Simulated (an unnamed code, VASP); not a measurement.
VMo2Se4: VASP beside the unnamed code

File POSCAR:

```
VMo2Se4
1.0
    0.0000000000      3.3630230000      0.0000000000
    6.1825170000      0.0000000000      0.0000000000
   -2.7834010000      1.6815120000     -6.0562270000
Se V Mo
4 1 2
Direct
    0.3675000000      0.9726000000      0.2650000000
    0.6325000000      0.0274000000      0.7350000000
    0.8938000000      0.4493000000      0.2124000000
    0.1062000000      0.5507000000      0.7876000000
    0.0000000000      0.0000000000      0.0000000000
    0.2561000000      0.6904000000      0.4878000000
    0.7439000000      0.3096000000      0.5122000000
```

File INCAR.step1:

```
ALGO     = Normal         # electronic algorithm
EDIFF    = 1E-4           # SCF threshold, eV
ENCUT    = 520            # plane-wave cutoff, eV
GGA      = PE             # functional
ISMEAR   = -1             # smearing method
LASPH    = True           # aspherical terms in the spheres
LCHARG   = False          # write CHGCAR
LREAL    = False          # projectors in reciprocal space
LWAVE    = True           # write WAVECAR
NBANDS   = 42             # bands
NELM     = 80             # most SCF steps
PREC     = Accurate       # precision mode
SIGMA    = 0.1            # smearing width, eV
```

Contents of INCAR.step2:

```
ALGO     = Normal         # electronic algorithm
EDIFF    = 1E-6           # SCF threshold, eV
ENCUT    = 520            # plane-wave cutoff, eV
ISIF     = 2              # what is computed and relaxed
ISMEAR   = -1             # smearing method
ISTART   = 1            
LASPH    = True           # aspherical terms in the spheres
LCHARG   = True           # write CHGCAR
LELF     = True           # ELF
LMIXTAU  = True         
LREAL    = False          # projectors in reciprocal space
LVHAR    = True         
LWAVE    = False          # write WAVECAR
METAGGA  = R2SCAN         # meta-GGA
NBANDS   = 42             # bands
NELM     = 80             # most SCF steps
PREC     = Accurate       # precision mode
SIGMA    = 0.1            # smearing width, eV
```

KPOINTS

```
k-points
0
Gamma
  6 3 6
```

Input for the unnamed code:

```yaml
crystal:
  lattice:
    - [0.0, 3.363023, 0.0]
    - [6.182517, 0.0, 0.0]
    - [-2.783401, 1.681512, -6.056227]
  atoms:
    - { symbol: Se, position: [0.3675, 0.9726, 0.265] }
    - { symbol: Se, position: [0.6325, 0.0274, 0.735] }
    - { symbol: V, position: [0.0, 0.0, 0.0] }
    - { symbol: Se, position: [0.8938, 0.4493, 0.2124] }
    - { symbol: Se, position: [0.1062, 0.5507, 0.7876] }
    - { symbol: Mo, position: [0.2561, 0.6904, 0.4878] }
    - { symbol: Mo, position: [0.7439, 0.3096, 0.5122] }
  symmetry: { tolerance: 0.0003 }
kpoints:
  mp_grid: { grid: [6, 3, 6], shift: [0, 0, 0] }
magnetization:
  spin_polarized: false
scf:
  occupations: { method: fermi_dirac }
  convergence: { dr2_threshold: 1.0e-11 }
hamiltonian:
  pseudopotentials: { kind: paw }
  xc: r2scan
basis:
  ecutwfc: 500
output:
  forces: true
  stress: true
  eigenvalues: true
```

Alike in both runs: task single point; functional r2SCAN; k mesh 6 × 3 × 6; no spin polarisation.

|  | VASP | unnamed code |
| --- | --- | --- |
| version | VASP 6.6.1 | unnamed code |
| potentials or method | VASP PAW PBE potentials, release 64 (Se, V_sv, Mo_sv) | PAW plane waves |
| plane-wave cutoff (eV) | 520 | 500 |
| occupations | fermi-dirac, width 0.1 eV | fermi-dirac |
| valence electrons in the cell | 65 | 105 |

The unnamed code gave:

- gap on the k mesh at the Fermi level (eV): none
- pressure (GPa): 2.0
- rms of the force components (eV/Å): 0.376

Question: Which values does VASP return?

Answer: gap on the k mesh at the Fermi level (eV): none; pressure (GPa): 2.3; rms of the force components (eV/Å): 0.378.

VASP's potentials were made for PBE, not for r2SCAN. A gap of «none» marks a metal or a gap that the smearing closes. VASP's potentials hold 65 valence electrons a cell and the unnamed code's 105, so a difference there can come from the potentials and not from the codes.

The k mesh is coarse, so the values compare programs but aren't converged.

Time and hardware:

- unnamed code: 44 s of wall time on 1 thread of an Arm Neoverse V2, started by `dft run input.yaml --threads 1 --pin off --max-ram 2560MiB --backend cpu --events-out ev --progress --plain --runs-dir out`.

Each run was timed once on a host shared with other jobs, which can slow it. A run may also have computed things that aren't shown. The unnamed code was a development build.
